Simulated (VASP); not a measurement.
# Si16F (a cell with a defect) in VASP: further runs

The runs below take Si16F (a cell with a defect) through single point, with LDA.

All numbers are computed with VASP 6.6.1; they aren't measurements. Logs are shortened: lines on timing, memory, paths and dates and some standing lists are left out, and cuts for length are marked.

## 1. The cell of the first run

The cell holds a defect, 17 atoms: a = 7.679 Å, b = 7.679 Å, c = 7.679 Å, α = 60.00°, β = 60.00°, γ = 60.00°.

## 2. Single point, LDA, collinear spin, zero start

The input, INCAR:

```
SYSTEM = Si16F
ALGO = Normal ; EDIFF = 1E-6
ENCUT = 520 ; GGA = CA
GGA_COMPAT = .False. ; ISIF = 2
ISMEAR = 0 ; ISPIN = 2
LASPH = .True. ; LCHARG = .False.
LORBIT = 11 ; LREAL = .False.
LWAVE = .False. ; MAGMOM = 0 0 0 0 0 0 0 0 0 0 0 0 0 0 0 0 0
NBANDS = 54 ; NELM = 200
PREC = Accurate ; SIGMA = 0.05
```

The input, KPOINTS:

```
k-points
0
Gamma
  2 2 2
  0 0 0
```

The input, POSCAR:

```
Si16F
1.0
    0.0000000000      5.4300000000      5.4300000000
    5.4300000000      0.0000000000      5.4300000000
    5.4300000000      5.4300000000      0.0000000000
Si F
16 1
Direct
    0.0084315838      0.0089776243     -0.0255960405
    0.1214604052      0.1217616943      0.1218648250
   -0.0067688766     -0.0063581952      0.5019252302
    0.1399224678      0.1402653775      0.5803760589
   -0.0016997238      0.4987076427      0.0052015654
    0.1214231123      0.6355052486      0.1220383978
   -0.0071271639      0.5121630755      0.5020126151
    0.1212379374      0.6233674033      0.6326368324
    0.4982880295     -0.0011136280      0.0049966851
    0.6351962247      0.1218288214      0.1217914365
    0.5118533149     -0.0066437385      0.5017684162
    0.6229456722      0.1218104972      0.6324219153
    0.4982414365      0.4986130755      0.0048574586
    0.6237532228      0.6242657459      0.1279546961
    0.4988048803      0.4994260589      0.5034960405
    0.6229423573      0.6234383057      0.6327081031
    0.2375120626      1.2378409761      0.2876201657
```

Potentials or basis: VASP PAW LDA potentials, release 64 (Si, F).

Command:

```console
> cat potpaw_LDA.64/Si/POTCAR potpaw_LDA.64/F/POTCAR > POTCAR
> mpirun -np 1 vasp_std > vasp.out
```

OUTCAR:

```text
SYSTEM = Si16F
   EDIFF = 1E-6
   ENCUT = 520
   GGA = CA
   ISIF = 2
   ISMEAR = 0
   ISPIN = 2
   LASPH = .True.
   LORBIT = 11
   LREAL = .False.
   NELM = 200
   PREC = Accurate

 ion  position               nearest neighbor table
   1  0.008  0.009  0.974-  10 2.35   2 2.35   6 2.35   4 2.47
   2  0.121  0.122  0.122-   1 2.35   9 2.36   5 2.36   3 2.38  17 2.50
   3  0.993  0.994  0.502-   8 2.32  12 2.32   4 2.35   2 2.38
   4  0.140  0.140  0.580-  17 1.84   3 2.35   7 2.35  11 2.35   1 2.47
   5  0.998  0.499  0.005-   8 2.34  14 2.35   6 2.36   2 2.36
   6  0.121  0.636  0.122-   1 2.35   5 2.36  13 2.36   7 2.38  17 2.50
   7  0.993  0.512  0.502-  16 2.32   8 2.32   4 2.35   6 2.38
   8  0.121  0.623  0.633-   7 2.32   3 2.32   5 2.34  15 2.37
   9  0.498  0.999  0.005-  12 2.34  14 2.35  10 2.36   2 2.36
  10  0.635  0.122  0.122-   1 2.35   9 2.36  13 2.36  11 2.38  17 2.50
  11  0.512  0.993  0.502-  16 2.32  12 2.32   4 2.35  10 2.38
  12  0.623  0.122  0.632-  11 2.32   3 2.32   9 2.34  15 2.37
  13  0.498  0.499  0.005-  16 2.33  14 2.35  10 2.36   6 2.36
  14  0.624  0.624  0.128-  13 2.35   5 2.35   9 2.35  15 2.35
  15  0.499  0.499  0.503-  14 2.35  16 2.37   8 2.37  12 2.37
  16  0.623  0.623  0.633-  11 2.32   7 2.32  13 2.33  15 2.37
  17  0.238  0.238  0.288-   4 1.84   6 2.50  10 2.50   2 2.50

  LATTYP: Found a face centered cubic cell.
 ALAT       =    10.8600000000

  Lattice vectors:

 A1 = (   0.0000000000,   5.4300000000,   5.4300000000)
 A2 = (   5.4300000000,   0.0000000000,   5.4300000000)
 A3 = (   5.4300000000,   5.4300000000,   0.0000000000)

Analysis of symmetry for initial positions (statically):
=====================================================================
 Subroutine PRICEL returns:
 Original cell was already a primitive cell.

 Routine SETGRP: Setting up the symmetry group for a
 face centered cubic supercell.

 Subroutine GETGRP returns: Found  1 space group operations
 (whereof  1 operations were pure point group operations)
 out of a pool of 48 trial point group operations.

The static configuration has the point symmetry C_1 .

Analysis of symmetry for dynamics (positions and initial velocities):
=====================================================================
 Subroutine PRICEL returns:
 Original cell was already a primitive cell.

 Routine SETGRP: Setting up the symmetry group for a
 face centered cubic supercell.

 Subroutine GETGRP returns: Found  1 space group operations
 (whereof  1 operations were pure point group operations)
 out of a pool of 48 trial point group operations.

The dynamic configuration has the point symmetry C_1 .
[... 171 lines left out ...]
  ext. energy  EPLUGINS =         0.00000000
  ---------------------------------------------------
  free energy    TOTEN  =       -97.78624184 eV

  energy without entropy =      -97.77660071  energy(sigma->0) =      -97.78142127

 E-fermi :   5.7886     XC(G=0):  -9.7513

 val. band max:        5.7738088509   @ k =   0.5000   0.0000   0.0000
 cond. band min:       5.9566307615   @ k =   0.0000   0.0000   0.0000
 fundamental gap:      0.1828219106
 Fermi energy:         5.7886104389

 spin component 1

 k-point     1 :       0.0000    0.0000    0.0000
  band No.  band energies     occupation
      1     -18.2882      1.00000
      2      -5.8930      1.00000
      3      -4.1556      1.00000
      4      -3.8921      1.00000
      5      -3.8908      1.00000
      6      -3.5240      1.00000
[... 389 lines left out ...]
     46      10.1168      0.00000
     47      10.1399      0.00000
 Fermi energy:         5.7886104389

 spin component 2

 k-point     1 :       0.0000    0.0000    0.0000
  band No.  band energies     occupation
      1     -18.2883      1.00000
      2      -5.8930      1.00000
      3      -4.1556      1.00000
      4      -3.8921      1.00000
      5      -3.8908      1.00000
      6      -3.5240      1.00000
[... 389 lines left out ...]
     46      10.1168      0.00000
     47      10.1399      0.00000
 [bands above 47 left out]

------------------------ aborting loop because EDIFF is reached ----------------------------------------

  FORCE on cell =-STRESS in cart. coord.  units (eV):
  Direction    XX          YY          ZZ          XY          YZ          ZX
  --------------------------------------------------------------------------------------
  -------------------------------------------------------------------------------------
  Total        1.8335982      1.8301032      1.8380265     -0.9196884      0.9674621      0.9392484
  in kB        9.1745605      9.1570731      9.1967181     -4.6017372      4.8407767      4.6996071
  external PRESSURE =       9.1761172 kB  Pullay stress =       0.0000000 kB

 VOLUME and BASIS-vectors are now :
 -----------------------------------------------------------------------------
  energy-cutoff  :      520.00
  volume of cell :      320.21
      direct lattice vectors                 reciprocal lattice vectors
     0.000000000  5.430000000  5.430000000    -0.092081031  0.092081031  0.092081031
     5.430000000  0.000000000  5.430000000     0.092081031 -0.092081031  0.092081031
     5.430000000  5.430000000  0.000000000     0.092081031  0.092081031 -0.092081031

 POSITION                                       TOTAL-FORCE (eV/Angst)
 -----------------------------------------------------------------------------------
      5.33976      5.33680      0.09453        -0.000163      0.015707     -0.010063
      1.32289      1.32126      1.32070        -0.000559     -0.010689      0.003992
      8.12093      8.11870     10.78872         0.003004      0.002628     -0.025289
      3.91308      3.91122      1.52142         0.045404      0.044965     -0.042642
      2.73623      5.44901      8.12875        -0.018403      0.003919      0.002402
      4.11346      1.32200      4.11012         0.005714     -0.018943      0.012655
[... 9 lines left out ...]
      6.82087      6.81818      6.76785        -0.011111     -0.010487      0.012097
      2.85325      2.85147      2.58117        -0.047863     -0.049050      0.052980
 -----------------------------------------------------------------------------------
    total drift:                                0.000027      0.000059     -0.000090

  FREE ENERGIE OF THE ION-ELECTRON SYSTEM (eV)
  ---------------------------------------------------
  free  energy   TOTEN  =       -97.7862418350 eV

  energy  without entropy=      -97.7766007100  energy(sigma->0) =      -97.78142127

 total charge

# of ion       s       p       d       tot
------------------------------------------
    1        0.767   0.949   0.000   1.716
    2        0.758   0.929   0.000   1.686
    3        0.762   0.958   0.000   1.720
    4        0.734   0.899   0.000   1.633
    5        0.755   0.952   0.000   1.707
    6        0.757   0.929   0.000   1.686
[... 9 lines left out ...]
   16        0.750   0.972   0.000   1.722
   17        1.750   4.349   0.000   6.099
--------------------------------------------------
tot         13.823  19.539   0.000  33.362

 magnetization (x)

# of ion       s       p       d       tot
------------------------------------------
    1       -0.000  -0.000   0.000  -0.000
    2       -0.000  -0.000   0.000  -0.000
    3       -0.000  -0.000   0.000  -0.000
    4       -0.000  -0.000   0.000  -0.000
    5        0.000   0.000   0.000   0.000
    6       -0.000  -0.000   0.000  -0.000
[... 9 lines left out ...]
   16        0.000  -0.000   0.000  -0.000
   17       -0.000  -0.000   0.000  -0.000
--------------------------------------------------
tot         -0.000  -0.000   0.000  -0.000
```

OSZICAR:

```text
N       E                     dE             d eps       ncg     rms          rms(c)
DAV:   1     0.195657453300E+03    0.19566E+03   -0.27687E+04  1728   0.109E+03
DAV:   2    -0.799027253980E+02   -0.27556E+03   -0.25863E+03  2110   0.177E+02
DAV:   3    -0.999651216723E+02   -0.20062E+02   -0.19719E+02  2124   0.451E+01
DAV:   4    -0.100342839361E+03   -0.37772E+00   -0.37614E+00  2216   0.733E+00
DAV:   5    -0.100350325387E+03   -0.74860E-02   -0.74818E-02  2116   0.997E-01    0.150E+01
DAV:   6    -0.983736893291E+02    0.19766E+01   -0.26531E+00  2328   0.949E+00    0.920E+00
DAV:   7    -0.978396289849E+02    0.53406E+00   -0.19399E+00  1904   0.446E+00    0.255E+00
DAV:   8    -0.977995995809E+02    0.40029E-01   -0.54572E-01  2296   0.413E+00    0.101E+00
DAV:   9    -0.977816710278E+02    0.17929E-01   -0.15881E-01  2350   0.243E+00    0.312E-01
DAV:  10    -0.977878910017E+02   -0.62200E-02   -0.69176E-02  1920   0.899E-01    0.377E-01
DAV:  11    -0.977860210832E+02    0.18699E-02   -0.61083E-03  2402   0.478E-01    0.116E-01
DAV:  12    -0.977862328033E+02   -0.21172E-03   -0.31888E-03  1954   0.185E-01    0.501E-02
DAV:  13    -0.977862414193E+02   -0.86160E-05   -0.57784E-05  2204   0.268E-02    0.299E-02
DAV:  14    -0.977862418350E+02   -0.41571E-06   -0.23877E-06  1716   0.569E-03
   1 F= -.97786242E+02 E0= -.97781421E+02  d E =-.964113E-02  mag=    -0.0000
```

Wall time 11 min (1 thread of Oxide Virtual Turin-like, shared host); peak memory 0.46 GiB.

What came out:

```yaml
Free_energy: -97.7862 eV
Pressure: 0.9 GPa
Largest_force: 0.087 eV/Å
Net_moment: 0.00 μB per cell
Valence_electrons_inside_the_program's_atomic_spheres: Si 1.72, 1.69, 1.63, 1.71, 1.70 (each value once); F 6.10
```

Forces in eV/Å, atoms in the order of the input:
```
Si   0.000  0.016 -0.010
Si  -0.001 -0.011  0.004
Si   0.003  0.003 -0.025
Si   0.045  0.045 -0.043
Si  -0.018  0.004  0.002
Si   0.006 -0.019  0.013
Si   0.003  0.023  0.003
Si   0.006 -0.011  0.006
Si  -0.006 -0.016 -0.001
Si  -0.007  0.006  0.009
Si   0.025  0.005  0.001
Si  -0.009  0.005  0.007
Si   0.002 -0.002 -0.025
Si   0.009  0.006  0.024
Si   0.001  0.005 -0.030
Si  -0.011 -0.010  0.012
F   -0.048 -0.049  0.053
```

Stress tensor (GPa, compression positive):
```
 0.92 -0.46  0.47
-0.46  0.92  0.48
 0.47  0.48  0.92
```

Caveat: the k points lie up to 0.50 Å⁻¹ apart; no moment was typed at the start, so none could form.

## 3. Single point, LDA, collinear spin

The input, INCAR:

```
SYSTEM = Si16F
  ALGO = Normal
  EDIFF = 1E-6
  ENCUT = 520
  GGA = CA
  GGA_COMPAT = .False.
  ISIF = 2
  ISMEAR = 0
  ISPIN = 2
  LASPH = .True.
  LCHARG = .True.
  LELF = .True.
  LORBIT = 11
  LREAL = .False.
  LVHAR = .True.
  LWAVE = .False.
  MAGMOM = 0 0 0 0 0 0 0 0 0 0 0 0 0 0 0 0 1
  NBANDS = 54
  NELM = 200
  PREC = Accurate
  SIGMA = 0.05
```

KPOINTS is that of step 2.

The input, POSCAR:

```
Si16F
1.0
    0.0000000000      5.4300000000      5.4300000000
    5.4300000000      0.0000000000      5.4300000000
    5.4300000000      5.4300000000      0.0000000000
Si F
16 1
Direct
    0.0020180900      0.0036260274     -0.0077491293
    0.1132924930      0.1319640285      0.1226033651
   -0.0101140998      0.0036109381      0.5026989507
    0.1267955306      0.1262738463      0.6200163825
    0.0021321127      0.5019270799     -0.0078645745
    0.1263186244      0.6262000057      0.1211416525
    0.0011288532      0.5009511284      0.4967379911
    0.1269500415      0.6266312483      0.6198801287
    0.4849442399     -0.0152861152      0.0452839051
    0.6320655916      0.1319267319      0.1225992364
    0.5037014244      0.0035468501      0.5027049491
    0.6165127060      0.1159033770      0.6508320597
    0.5037740317      0.5018811757     -0.0078284827
    0.6321419250      0.6130512265      0.1226276730
    0.5039013967      0.4894321469      0.5027259015
    0.6264746852      0.6265839815      0.6199193919
    0.3875026537      0.8873573229      0.3375125990
```

Potentials or basis: VASP PAW LDA potentials, release 64 (Si, F).

Command:

```console
> cat potpaw_LDA.64/Si/POTCAR potpaw_LDA.64/F/POTCAR > POTCAR
> mpirun -np 1 vasp_std > vasp.out
```

It took 19 min on 1 thread of Oxide Virtual Turin-like, shared host; peak memory 0.48 GiB.

The run converged. Its results:

```yaml
Free_energy: -97.7860 eV
Pressure: 0.9 GPa
Largest_force: 0.097 eV/Å
Net_moment: 0.00 μB per cell
Valence_electrons_inside_the_program's_atomic_spheres: Si 1.72, 1.69, 1.71, 1.70, 1.63 (each value once); F 6.10
```

Forces on the atoms (eV/Å):
```
Si   0.003  0.003 -0.003
Si  -0.001  0.008  0.002
Si   0.012  0.006 -0.021
Si  -0.013 -0.011  0.011
Si   0.004  0.003 -0.004
Si  -0.005 -0.003  0.002
Si   0.007  0.009 -0.009
Si  -0.007 -0.009  0.016
Si  -0.057 -0.055  0.055
Si  -0.001 -0.002 -0.009
Si   0.012  0.018 -0.007
Si  -0.004 -0.017  0.023
Si   0.004  0.004 -0.002
Si   0.007 -0.002  0.002
Si   0.003  0.018 -0.021
Si  -0.008 -0.015  0.010
F    0.045  0.046 -0.046
```

Stress tensor (GPa, compression positive):
```
 0.89 -0.46  0.46
-0.46  0.89  0.47
 0.46  0.47  0.89
```

Levels at points of the mesh, in eV from the Fermi level:
Spin up:
```tsv
k point	band 33	band 34	band 35	band 36	band 37	band 38	band 39	band 40
(0.00, 0.00, 0.00)	-0.49	0.17	0.17	0.30	0.71	0.77	0.77	0.86
(0.50, 0.00, 0.00)	-0.62	-0.56	-0.55	-0.02	1.50	1.54	1.60	1.67
(0.00, 0.50, 0.00)	-0.62	-0.56	-0.55	-0.02	1.50	1.54	1.60	1.67
(0.00, 0.00, 0.50)	-0.56	-0.56	-0.39	-0.39	1.55	1.55	1.64	1.64
(0.50, 0.50, 0.50)	-0.62	-0.56	-0.55	-0.02	1.50	1.54	1.60	1.67
(0.50, 0.50, 0.00)	-1.25	-1.14	-0.75	-0.45	1.20	1.36	2.55	2.67
(0.00, 0.50, 0.50)	-1.25	-1.14	-0.75	-0.45	1.20	1.36	2.55	2.67
(0.50, 0.00, 0.50)	-1.25	-1.14	-0.75	-0.45	1.20	1.36	2.55	2.67
```
Spin down:
```tsv
k point	band 33	band 34	band 35	band 36	band 37	band 38	band 39	band 40
(0.00, 0.00, 0.00)	-0.49	0.17	0.17	0.30	0.71	0.77	0.77	0.86
(0.50, 0.00, 0.00)	-0.62	-0.56	-0.55	-0.01	1.50	1.54	1.60	1.67
(0.00, 0.50, 0.00)	-0.62	-0.56	-0.55	-0.01	1.50	1.54	1.60	1.67
(0.00, 0.00, 0.50)	-0.56	-0.56	-0.39	-0.38	1.55	1.55	1.64	1.64
(0.50, 0.50, 0.50)	-0.62	-0.56	-0.55	-0.02	1.50	1.54	1.60	1.67
(0.50, 0.50, 0.00)	-1.25	-1.14	-0.75	-0.45	1.20	1.36	2.55	2.67
(0.00, 0.50, 0.50)	-1.25	-1.14	-0.75	-0.45	1.20	1.36	2.55	2.67
(0.50, 0.00, 0.50)	-1.25	-1.14	-0.75	-0.45	1.20	1.36	2.55	2.67
```

Caveat: the k points lie up to 0.50 Å⁻¹ apart.

## 4. Single point, LDA, collinear spin

The input, INCAR:

```
SYSTEM = Si16F
ALGO     = Normal         ! electronic algorithm
EDIFF    = 1E-6           ! SCF threshold, eV
ENCUT    = 520            ! plane-wave cutoff, eV
GGA_COMPAT= .FALSE.      
ISIF     = 2              ! what is computed and relaxed
ISMEAR   = 0              ! smearing method
ISPIN    = 2              ! spin polarisation
LASPH    = .TRUE.         ! aspherical terms in the spheres
LCHARG   = .FALSE.        ! write CHGCAR
LORBIT   = 11             ! projections on sites
LREAL    = .FALSE.        ! projectors in reciprocal space
LWAVE    = .FALSE.        ! write WAVECAR
MAGMOM   = 0 0 0 0 0 0 0 0 0 0 0 0 0 0 0 0 1 ! initial moments
NBANDS   = 54             ! bands
NELM     = 200            ! most SCF steps
PREC     = Accurate       ! precision mode
SIGMA    = 0.05           ! smearing width, eV
```

The input, KPOINTS:

```
k-points
0
G
  2 2 2
  0 0 0
```

The input, POSCAR:

```
Si16F
1.0
    0.0000000000      5.4300000000      5.4300000000
    5.4300000000      0.0000000000      5.4300000000
    5.4300000000      5.4300000000      0.0000000000
Si F
16 1
Direct
    0.0084315423      0.0089776742     -0.0255960053
    0.1214604524      0.1217616859      0.1218647588
   -0.0067689008     -0.0063582109      0.5019252325
    0.1399224815      0.1402653958      0.5803759902
   -0.0016996907      0.4987076386      0.0052016076
    0.1214230484      0.6355053058      0.1220384017
   -0.0071271530      0.5121631345      0.5020126389
    0.1212379560      0.6233673004      0.6326368754
    0.4982880256     -0.0011136032      0.0049967066
    0.6351962434      0.1218288685      0.1217913319
    0.5118532357     -0.0066437513      0.5017684009
    0.6229456731      0.1218104663      0.6324219135
    0.4982414286      0.4986130326      0.0048574899
    0.6237531495      0.6242657832      0.1279547047
    0.4988048801      0.4994260600      0.5034959662
    0.6229422940      0.6234383434      0.6327081122
    0.2375120939      1.2378409461      0.2876201844
```

Command:

```console
> cat potpaw_LDA.64/Si/POTCAR potpaw_LDA.64/F/POTCAR > POTCAR
> mpirun -np 1 vasp_std > vasp.out
```

Wall time 13 min (1 thread of Oxide Virtual Turin-like, shared host); peak memory 0.47 GiB.

Results (log left out):

```
Free energy                                           : -97.7862 eV
Pressure                                              : 0.9 GPa
Largest force                                         : 0.087 eV/Å
Net moment                                            : 0.00 μB per cell
Valence electrons inside the program's atomic spheres : Si 1.72, 1.69, 1.63, 1.71, 1.70 (each value once); F 6.10
```

Forces in eV/Å, atoms in the order of the input:
```
Si   0.000  0.016 -0.010
Si   0.000 -0.010  0.004
Si   0.003  0.003 -0.025
Si   0.045  0.045 -0.042
Si  -0.018  0.004  0.002
Si   0.006 -0.019  0.012
Si   0.003  0.023  0.003
Si   0.006 -0.011  0.006
Si  -0.005 -0.016 -0.001
Si  -0.007  0.006  0.009
Si   0.025  0.005  0.001
Si  -0.009  0.005  0.006
Si   0.002 -0.002 -0.025
Si   0.009  0.006  0.024
Si   0.001  0.006 -0.030
Si  -0.011 -0.010  0.012
F   -0.048 -0.049  0.053
```

Stress tensor (GPa, compression positive):
```
 0.88 -0.46  0.47
-0.46  0.88  0.48
 0.47  0.48  0.89
```

Levels at points of the mesh, in eV from the Fermi level:
Spin up:
| k point | band 33 | band 34 | band 35 | band 36 | band 37 | band 38 | band 39 | band 40 |
| --- | --- | --- | --- | --- | --- | --- | --- | --- |
| (0.00, 0.00, 0.00) | -0.49 | 0.17 | 0.17 | 0.30 | 0.71 | 0.77 | 0.77 | 0.86 |
| (0.50, 0.00, 0.00) | -0.62 | -0.56 | -0.55 | -0.02 | 1.50 | 1.54 | 1.60 | 1.67 |
| (0.00, 0.50, 0.00) | -0.62 | -0.56 | -0.55 | -0.02 | 1.50 | 1.54 | 1.60 | 1.67 |
| (0.00, 0.00, 0.50) | -0.56 | -0.56 | -0.38 | -0.38 | 1.54 | 1.55 | 1.64 | 1.65 |
| (0.50, 0.50, 0.50) | -0.62 | -0.56 | -0.54 | -0.02 | 1.51 | 1.55 | 1.60 | 1.68 |
| (0.50, 0.50, 0.00) | -1.24 | -1.14 | -0.74 | -0.45 | 1.21 | 1.37 | 2.56 | 2.68 |
| (0.00, 0.50, 0.50) | -1.24 | -1.14 | -0.74 | -0.45 | 1.21 | 1.37 | 2.56 | 2.68 |
| (0.50, 0.00, 0.50) | -1.24 | -1.14 | -0.74 | -0.45 | 1.21 | 1.37 | 2.56 | 2.68 |
Spin down:
```
           k point  band 34  band 35  band 36  band 37  band 38  band 39
(0.00, 0.00, 0.00)     0.17     0.17     0.30     0.71     0.77     0.77
(0.50, 0.00, 0.00)    -0.56    -0.55    -0.01     1.50     1.54     1.60
(0.00, 0.50, 0.00)    -0.56    -0.55    -0.02     1.50     1.54     1.60
(0.00, 0.00, 0.50)    -0.56    -0.38    -0.38     1.54     1.55     1.64
(0.50, 0.50, 0.50)    -0.56    -0.54    -0.02     1.51     1.55     1.60
(0.50, 0.50, 0.00)    -1.14    -0.74    -0.45     1.21     1.37     2.56
(0.00, 0.50, 0.50)    -1.14    -0.74    -0.45     1.21     1.37     2.56
(0.50, 0.00, 0.50)    -1.14    -0.74    -0.45     1.21     1.37     2.56
```

Caveat: the k points lie up to 0.50 Å⁻¹ apart.

## 5. The runs side by side

```tsv
spin	cell	gap on the mesh (eV)	pressure (GPa)	moment (μB)	largest force (eV/Å)
collinear, zero start	as given, atomic positions A	none	0.9	0.00	0.09
collinear	as given, atomic positions B	none	0.9	0.00	0.10
collinear	as given, atomic positions A	none	0.9	0.00	0.09
```

Alike in all rows: task single point; level LDA; potentials or basis VASP PAW LDA potentials, release 64 (Si, F); k mesh 2 × 2 × 2; cutoff (eV) 520; smearing gaussian 0.05 eV.

Caveats: all runs use coarse meshes; no moment was typed at the start, so none could form (at least some runs).

Absolute energies hang on the potentials; compare differences alone.

The gap in the log of VASP goes by the Fermi energy; the results here count the filled bands.